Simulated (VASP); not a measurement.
Write the native input for VASP 6.6.1 that does the following.

| Quantity | Value |
| --- | --- |
| Task | single point |
| Functional | PBE |
| Potentials or basis | VASP PAW PBE potentials, release 64 (Rh_sv_GW) |
| Cutoff | 620 eV |
| k mesh | 18 × 18 × 18 |
| Occupations | fermi-dirac, width 0.08 eV |
| Spin | no spin polarisation |
| Dipole correction | no |
| Further INCAR settings | ALGO = Normal; EDIFF = 1e-06; NBANDS = 24 |

The structure of Rh lies in POSCAR:

```
Rh
1.0
   -2.0932058433      2.0932058433      1.1584555263
    2.0932058433     -2.0932058433      1.1584555263
    2.0932058433      2.0932058433     -1.1584555263
Rh
2
Direct
   -0.3750000000     -0.1250000000     -0.2500000000
    0.3750000000      0.1250000000      0.2500000000
```

These files were run (other wordings do the same):

INCAR

```
  PREC = Accurate
  ENCUT = 620
  EDIFF = 1E-6
  ISMEAR = -1
  SIGMA = 0.08
  LREAL = F
  LASPH = T
  NELM = 120
  ALGO = Normal
  ISIF = 2
  LWAVE = F
  LCHARG = F
  GGA = PE
  NBANDS = 24
  GGA_COMPAT = F
```

KPOINTS

```
Automatic mesh
0
Gamma
  18 18 18
```

Potentials or basis: VASP PAW PBE potentials, release 64 (Rh_sv_GW).

Command:

```sh
$ cat potpaw_PBE.64/Rh_sv_GW/POTCAR > POTCAR
$ mpirun -np 1 vasp_std > vasp.out
```

It gave:

```
Pressure               : 251.8 GPa
Band gap on the k mesh : zero (bands 17 and 18 overlap by 4.03 eV)
```

Caveat: the cell stands under pressure.

Run time: 3.6 min on 1 thread of Intel(R) Xeon(R) Platinum 8488C (Sapphire Rapids) (shared host), peak memory 0.42 GiB.
